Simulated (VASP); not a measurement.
Here is a VASP 6.6.1 calculation.

INCAR

```
  PREC = Accurate
  ENCUT = 520
  EDIFF = 1E-6
  ISMEAR = 1
  SIGMA = 0.1
  LREAL = F
  LASPH = T
  NELM = 120
  ALGO = Normal
  ISIF = 2
  LWAVE = F
  LCHARG = F
  GGA = PE
  NBANDS = 70
  GGA_COMPAT = F
```

File KPOINTS:

```
regular mesh
0
Gamma
  4 4 4
```

The input POSCAR:

```
TaSi6Ni8
1.0
    0.0000000000      3.3970616600      5.5985036000
    5.1384092200      0.0000000000      5.5985036000
    5.1384092200      3.3970616600      0.0000000000
Si Ta Ni
6 1 8
Direct
    0.2751943596      0.3386797433      0.4946571861
    0.7350223644      0.8273043711      0.9922345603
    0.2411767345      0.1803693786      0.0237440584
    0.7435108945      0.6477699197      0.4941575909
    0.6482731210      0.2551796822      0.0844184242
    0.3024418204      0.7515711881      0.9195467723
   -0.1282939696      1.2564562889      0.3947238043
    0.1853272614      0.4798949802      0.0586705820
    0.7368221445      0.9713437928      0.5348878561
    0.3400841357      0.0000405188      0.4989461721
    0.7484109813      0.5654233495      0.9130240946
   -0.0062317463      0.7976320144      0.2189037460
    0.5447804380      0.2701151711      0.7440039363
    0.4268057632      0.7417975893      0.2605327037
    0.9937210129      0.1944765633      0.8068093013
```

Potentials or basis: VASP PAW PBE potentials, release 64 (Si, Ta_pv, Ni).

Command:

```sh
$ cat potpaw_PBE.64/Si/POTCAR potpaw_PBE.64/Ta_pv/POTCAR potpaw_PBE.64/Ni/POTCAR > POTCAR
$ mpirun -np 1 vasp_std > vasp.out
```

Question: Estimate the largest force.

Answer: 0.032 eV/Å.

Question: Estimate the pressure.

Answer: -0.1 GPa.

Forces in eV/Å, atoms in the order of the input:
```
Si   0.006  0.000 -0.002
Si  -0.001  0.007 -0.016
Si   0.011 -0.004 -0.008
Si  -0.006  0.005 -0.007
Si   0.004 -0.008  0.007
Si  -0.007  0.009  0.002
Ta   0.000 -0.018  0.017
Ni   0.014 -0.003  0.001
Ni  -0.005  0.012 -0.026
Ni  -0.022  0.006  0.022
Ni  -0.013 -0.002  0.007
Ni   0.017 -0.009  0.014
Ni   0.013  0.000  0.013
Ni  -0.009 -0.005 -0.018
Ni   0.000  0.009 -0.007
```

Caveat: spin-orbit coupling is left out, which moves the levels of the heavy elements. Spin polarisation is off, so any magnetic state and its effect on volume and gap are missing.

Run time: the PBE single point behind this (15 atoms in its input) took 9.9 min (wall time) on one MPI rank of Intel Xeon 6975P-C (Granite Rapids). The host was shared with other jobs, which can slow a run.
